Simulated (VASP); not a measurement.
# Ru (P6_3/mmc) in VASP: vibrations by perturbation theory with PBEsol

Aim: the vibrations by perturbation theory of Ru with PBEsol.

All numbers are computed with VASP 6.6.1; they aren't measurements. Logs are shortened: lines on timing, memory, paths and dates and some standing lists are left out, and cuts for length are marked.

## Step 1: The cell of the first run

It takes space group P6_3/mmc (No. 194, hexagonal). The conventional cell has a = 2.706 Å, b = 2.706 Å, c = 4.282 Å, α = 90.00°, β = 90.00°, γ = 120.00°. Ru (site symmetry -6m2) has 12 Ru at 2.65 to 2.71 Å within 3.5 Å.

## Step 2: Vibrations by perturbation theory, PBEsol

INCAR

```
ALGO = Normal
EDIFF = 1E-8
ENCUT = 500
GGA = PS
GGA_COMPAT = F
IBRION = 8
ISIF = 2
ISMEAR = -1
LASPH = T
LCHARG = F
LREAL = F
LWAVE = F
NELM = 120
NSW = 1
PREC = Accurate
SIGMA = 0.05
```

KPOINTS

```
k-points
0
Gamma
  8 8 5
```

POSCAR

```
Ru
1.0
    2.7058000000      0.0000000000      0.0000000000
   -1.3529000000      2.3432915376      0.0000000000
    0.0000000000      0.0000000000      4.2819000000
Ru
2
Direct
    0.6666666667      0.3333333333      0.7500000000
    0.3333333333      0.6666666667      0.2500000000
```

Potentials or basis: VASP PAW PBE potentials, release 64 (Ru_pv).

Command:

```bash
$ cat potpaw_PBE.64/Ru_pv/POTCAR > POTCAR
$ mpirun -np 1 vasp_std > vasp.out
```

OUTCAR:

```text
EDIFF = 1E-8
   ENCUT = 500
   GGA = PS
   IBRION = 8
   ISIF = 2
   ISMEAR = -1
   LASPH = T
   LREAL = F
   NELM = 120
   NSW = 1
   PREC = Accurate

 ion  position               nearest neighbor table
   1  0.667  0.333  0.750-   2 2.65   2 2.65   2 2.65   2 2.65   2 2.65   2 2.65
   2  0.333  0.667  0.250-   1 2.65   1 2.65   1 2.65   1 2.65   1 2.65   1 2.65

  LATTYP: Found a hexagonal cell.
 ALAT       =     2.7058000000
 C/A-ratio  =     1.5824894671

  Lattice vectors:

 A1 = (   2.7058000000,   0.0000000000,   0.0000000000)
 A2 = (  -1.3529000000,   2.3432915376,   0.0000000000)
 A3 = (   0.0000000000,   0.0000000000,   4.2819000000)

Analysis of symmetry for initial positions (statically):
=====================================================================
 Subroutine PRICEL returns:
 Original cell was already a primitive cell.

 Routine SETGRP: Setting up the symmetry group for a
 hexagonal supercell.

 Subroutine GETGRP returns: Found 24 space group operations
 (whereof 12 operations were pure point group operations)
 out of a pool of 24 trial point group operations.

The static configuration has the point symmetry D_3d.
 The point group associated with its full space group is D_6h.

Analysis of symmetry for dynamics (positions and initial velocities):
=====================================================================
 Subroutine PRICEL returns:
 Original cell was already a primitive cell.

 Routine SETGRP: Setting up the symmetry group for a
 hexagonal supercell.

 Subroutine GETGRP returns: Found 24 space group operations
 (whereof 12 operations were pure point group operations)
 out of a pool of 24 trial point group operations.

The dynamic configuration has the point symmetry D_3d.
 The point group associated with its full space group is D_6h.

 Subroutine INISYM returns: Found 24 space group operations
 (whereof 12 operations are pure point group operations),
 and found     1 'primitive' translations

----------------------------------------------------------------------------------------

                                     Primitive cell

  volume of cell :      27.1493

  direct lattice vectors                    reciprocal lattice vectors
     2.705800000  0.000000000  0.000000000     0.369576465  0.213375072  0.000000000
    -1.352900000  2.343291538  0.000000000     0.000000000  0.426750144  0.000000000
     0.000000000  0.000000000  4.281900000     0.000000000  0.000000000  0.233541185

  length of vectors
     2.705800000  2.705800000  4.281900000     0.426750144  0.426750144  0.233541185

  position of ions in fractional coordinates (direct lattice)
     0.666666667  0.333333333  0.750000000
     0.333333333  0.666666667  0.250000000

  ion indices of the primitive-cell ions
   primitive index   ion index
                 1           1
                 2           2

----------------------------------------------------------------------------------------

 KPOINTS: k-points

Automatic generation of k-mesh.
 Grid dimensions read from file:
 generate k-points for:    8    8    5

 Generating k-lattice:

  Cartesian coordinates                     Fractional coordinates (reciprocal lattice)
     0.046197058  0.026671884  0.000000000     0.125000000  0.000000000  0.000000000
     0.000000000  0.053343768  0.000000000     0.000000000  0.125000000  0.000000000
     0.000000000  0.000000000  0.046708237     0.000000000  0.000000000  0.200000000

  Length of vectors
     0.053343768  0.053343768  0.046708237

  Shift w.r.t. Gamma in fractional coordinates (k-lattice)
     0.000000000  0.000000000  0.000000000
[... 69 lines left out ...]
   IMIX   =      4    mixing-type and parameters
     AMIX     =   0.40;   BMIX     =  1.00
     AMIX_MAG =   1.60;   BMIX_MAG =  1.00
  volume/ion in A,a.u.               =      13.57        91.61
  Fermi-wavevector in a.u.,A,eV,Ry     =   1.654022  3.125649 37.222674  2.735789
  Thomas-Fermi vector in A             =   2.742361
   LORBIT       =      0    0 simple, 1 ext, 2 COOP (PROOUT), +10 PAW based schemes
   GGA     = PS    functional components
   LHFCALC =     F    Hartree Fock is set to
   AEXX    =    0.0000 exact exchange contribution
   IVDW    =     0    specifies the selected vdW correction
   LEPSILON=     F    determine dielectric tensor
   LRPA    =     F    only Hartree local field effects (RPA)
 non-spin polarized calculation
  energy-cutoff  :      500.00
  volume of cell :       27.15
 maximum number of plane-waves:       703
 NGX is ok and might be reduce to    20

--------------------------------------- Ionic step        1  -------------------------------------------

 number of electron      28.0000009 magnetization

 Free energy of the ion-electron system (eV)
  ---------------------------------------------------
  ext. energy  EPLUGINS =         0.00000000
  ---------------------------------------------------
  free energy    TOTEN  =       -20.37680125 eV

  energy without entropy =      -20.36776309  energy(sigma->0) =      -20.37228217

 E-fermi :  12.6740     XC(G=0): -14.2821

 val. band max:       12.6371708121   @ k =   0.0000   0.0000   0.2000
 cond. band min:      12.6878307502   @ k =   0.3750   0.0000   0.4000
 fundamental gap:      0.0506599380
 Fermi energy:        12.6740115058

 k-point     1 :       0.0000    0.0000    0.0000
  band No.  band energies     occupation
      1     -30.9084      2.00000
      2     -29.9616      2.00000
      3     -29.9616      2.00000
      4     -29.7905      2.00000
      5     -29.7905      2.00000
      6     -29.7577      2.00000
[... 481 lines left out ...]
      5     -29.9932      2.00000
      6     -29.9861      2.00000
[... 10 lines left out ...]
     17      14.3123      0.00000
     18      16.4822      0.00000

 [... further k-points ...]
[... 5 lines left out ...]
  --------------------------------------------------------------------------------------
  -------------------------------------------------------------------------------------
  Total       -1.0877313     -1.0877313     -1.2733492      0.0000000      0.0000000      0.0000000
  in kB      -64.1909318    -64.1909318    -75.1449110      0.0000000      0.0000000      0.0000000
  external PRESSURE =     -67.8422582 kB  Pullay stress =       0.0000000 kB

 VOLUME and BASIS-vectors are now :
 -----------------------------------------------------------------------------
  energy-cutoff  :      500.00
  volume of cell :       27.15
      direct lattice vectors                 reciprocal lattice vectors
     2.705800000  0.000000000  0.000000000     0.369576465  0.213375072  0.000000000
    -1.352900000  2.343291538  0.000000000     0.000000000  0.426750144  0.000000000
     0.000000000  0.000000000  4.281900000     0.000000000  0.000000000  0.233541185

 POSITION                                       TOTAL-FORCE (eV/Angst)
 -----------------------------------------------------------------------------------
      1.35290      0.78110      3.21143         0.000000     -0.000000      0.000000
     -0.00000      1.56219      1.07048        -0.000000      0.000000      0.000000
 -----------------------------------------------------------------------------------
    total drift:                               -0.000000      0.000000     -0.000000

  FREE ENERGIE OF THE ION-ELECTRON SYSTEM (eV)
  ---------------------------------------------------
  free  energy   TOTEN  =       -20.3768012510 eV

  energy  without entropy=      -20.3677630940  energy(sigma->0) =      -20.37228217

[... ionic steps 2 to 3 ...]

--------------------------------------- Ionic step        4  -------------------------------------------

------------------------ aborting loop because EDIFF is reached ----------------------------------------

[... ionic steps 5 to 5 ...]

--------------------------------------- Ionic step        6  -------------------------------------------

 Free energy of the ion-electron system (eV)
  ---------------------------------------------------
  ---------------------------------------------------
  free energy    TOTEN  =        -0.74240807 eV

  energy without entropy =       -0.74240807

------------------------ aborting loop because EDIFF is reached ----------------------------------------

 INTERNAL STRAIN TENSOR  FOR ION    1  DIRECTION 3   (eV/Angst):
 -----------------------------------------------------------------------------
    -0.00034  0.00000  0.00000
     0.00000 -0.00034 -0.00000
    -0.00000 -0.00000  0.00948

 INTERNAL STRAIN TENSOR FOR ION    2 for displacements in x,y,z  (eV/Angst):
          X           Y           Z          XY          YZ          ZX
  --------------------------------------------------------------------------------
  x     0.00000     0.00000     0.00000    -2.95625     0.00000     0.00000
  y    -2.95625     2.95625    -0.00000     0.00000     0.00000     0.00000
  z    -0.00000     0.00000     0.00000     0.00000     0.00000     0.00000

 SECOND DERIVATIVES (NOT SYMMETRIZED)
 ------------------------------------
               1X          1Y          1Z          2X          2Y          2Z
  1X    -8.275654    0.000000    0.000000    8.275654    0.000000    0.000000
  1Y     0.000000   -8.275654    0.000000   -0.000000    8.275654    0.000000
  1Z     0.000000    0.000000  -13.144617    0.000000   -0.000000   13.144617
  2X     8.275654    0.000000    0.000000   -8.275654    0.000000    0.000000
  2Y    -0.000000    8.275654    0.000000    0.000000   -8.275654    0.000000
  2Z     0.000000   -0.000000   13.144617    0.000000    0.000000  -13.144617

 Eigenvectors and eigenvalues of the dynamical matrix
 ----------------------------------------------------

   1 f  =    7.973125 THz    50.096620 2PiTHz  265.954815 cm-1    32.974180 meV
             X         Y         Z           dx          dy          dz
      1.352900  0.781097  3.211425     0.000000    0.000000   -0.707107
     -0.000000  1.562194  1.070475     0.000000    0.000000    0.707107
[... 21 lines left out ...]
   6 f  =    0.000000 THz     0.000000 2PiTHz    0.000000 cm-1     0.000000 meV
             X         Y         Z           dx          dy          dz
      1.352900  0.781097  3.211425     0.000000   -0.000000    0.707107
     -0.000000  1.562194  1.070475     0.000000    0.000000    0.707107

--------------------------------------------------------------------------------------------------------

 ELASTIC MODULI CONTR FROM IONIC RELAXATION (kBar)
 Direction    XX          YY          ZZ          XY          YZ          ZX
 --------------------------------------------------------------------------------
 XX         -62.3207     62.3207     -0.0000     -0.0000      0.0000      0.0000
 YY          62.3207    -62.3207      0.0000      0.0000     -0.0000      0.0000
 ZZ          -0.0000      0.0000     -0.0000      0.0000     -0.0000      0.0000
 XY          -0.0000      0.0000      0.0000    -62.3207      0.0000      0.0000
 YZ           0.0000     -0.0000     -0.0000      0.0000     -0.0000      0.0000
 ZX           0.0000      0.0000      0.0000      0.0000      0.0000      0.0000
 --------------------------------------------------------------------------------
```

It took 3 min on 1 thread of Intel Xeon 8259CL, shared host; peak memory 0.21 GiB.

Results:

```yaml
Highest_phonon_frequency_at_Γ: 266 cm⁻¹
```

Phonon frequencies in cm⁻¹ (negative: imaginary):
```tsv
q point	frequencies
(0.000, 0.000, 0.000)	0 0 0 211 211 266
```

Caveat: the cell stands under pressure or tension, which shifts response properties; the PAW data sets were made with another functional, which shifts forces and pressure a little.
